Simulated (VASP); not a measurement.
A run of VASP 6.6.1 is set up as follows.

INCAR

```
ALGO = Normal
EDIFF = 1E-6
ENCUT = 420
GGA = PS
GGA_COMPAT = F
ISIF = 2
ISMEAR = 1
LASPH = T
LCHARG = F
LREAL = Auto
LWAVE = F
NBANDS = 125
NELM = 120
PREC = Accurate
SIGMA = 0.1
```

File KPOINTS:

```
k-points
0
Gamma
  3 2 2
```

File POSCAR:

```
Ti11B24
1.0
    6.0635047200      0.0000000600      0.0000000000
   -4.5476286100      7.8767236400      0.0000000000
    0.0000000000      0.0000000000      6.4483601600
Ti B
11 24
Direct
    0.0050313400      0.0055854500     -0.0005598600
   -0.2494952700     -0.1650532700      0.5001372000
    0.0070324800      0.3360265600     -0.0004316300
    0.0010004200      0.3320370100      0.4995752000
    0.0046067900      0.6617398400     -0.0003302700
    0.0123020800      0.6642013500      0.4997560000
    0.4983796700      0.0077247000     -0.0003097200
    0.4905268300      0.0054988900      0.4994190500
    0.4959792700      0.3330895500     -0.0004691200
    0.5020119200      0.3371233800      0.4995641000
    0.4982404900      0.6635336800     -0.0004376800
    0.1686664400      0.2241902600      0.2496050600
    0.3329438900      0.1141472700      0.2505722600
    0.1686958500      0.2241675900      0.7493093100
    0.3329503500      0.1141144700      0.7486100200
    0.1701290200      0.5551853300      0.2505321000
    0.3342575200      0.4449445300      0.2497218000
    0.1701422100      0.5551432600      0.7484322100
    0.3342807500      0.4449525000      0.7493907700
    0.1649007600      0.8904057100      0.2516784200
    0.3383691400      0.7790178100      0.2518268400
    0.1650600600      0.8904174600      0.7474537800
    0.3385072000      0.7789571800      0.7471909600
    0.6669163600      0.2233826000      0.2509458200
    0.8335966800      0.1101230900      0.2513660400
    0.6669213200      0.2233243600      0.7479992900
    0.8336851400      0.1101146000      0.7477123600
    0.6693184200      0.5589527800      0.2512334200
    0.8362017300      0.4459366300      0.2511071900
    0.6693652400      0.5589487800      0.7477620800
    0.8362243000      0.4458651800      0.7481234200
    0.6616006600      0.8937514600      0.2098486700
    0.8415068400      0.7756064100      0.2113034700
    0.6614447600      0.8938003900      0.7893972300
    0.8419579900      0.7752791400      0.7884300500
```

Potentials or basis: VASP PAW PBE potentials, release 64 (Ti_sv, B).

Run with:

```bash
$ cat potpaw_PBE.64/Ti_sv/POTCAR potpaw_PBE.64/B/POTCAR > POTCAR
$ mpirun -np 1 vasp_std > vasp.out
```

Q: Estimate the band gap on the k mesh.

A: Zero (bands 102 and 103 overlap by 0.11 eV).

Q: Predict the largest force.

A: 0.096 eV/Å.

Q: Estimate the pressure.

A: -1.3 GPa.

Forces in eV/Å, atoms in the order of the input:
```
Ti  -0.017 -0.006  0.004
Ti  -0.010 -0.006 -0.041
Ti   0.042  0.014 -0.003
Ti  -0.053  0.001 -0.004
Ti   0.002  0.008  0.003
Ti  -0.031 -0.009 -0.012
Ti   0.010 -0.017 -0.008
Ti   0.036 -0.003  0.009
Ti  -0.043  0.001  0.000
Ti   0.050 -0.002  0.000
Ti   0.007  0.012 -0.003
B   -0.009  0.027 -0.021
B    0.026  0.009 -0.036
B   -0.008  0.028  0.029
B    0.029  0.010  0.029
B   -0.024 -0.009 -0.028
B    0.006 -0.017 -0.025
B   -0.022 -0.007  0.038
B    0.007 -0.018  0.023
B    0.031 -0.019  0.008
B   -0.026  0.011 -0.003
B    0.035 -0.022 -0.004
B   -0.033  0.015  0.008
B    0.003 -0.005  0.003
B   -0.014  0.005 -0.013
B    0.002 -0.006  0.005
B   -0.021  0.003  0.012
B    0.015  0.002 -0.003
B   -0.001  0.009 -0.002
B    0.017 -0.006  0.012
B   -0.004  0.011 -0.002
B    0.046 -0.029 -0.010
B   -0.029  0.006 -0.081
B    0.046 -0.024  0.050
B   -0.063  0.030  0.067
```

Caveat: the k points lie up to 0.49 Å⁻¹ apart; the PAW data sets were made with another functional, which shifts forces and pressure a little.

Run time: the PBEsol single point behind this (35 atoms in its input) took 21 min of wall time on one MPI rank of virtual AMD Turin. The host was shared with other jobs, which can slow a run.
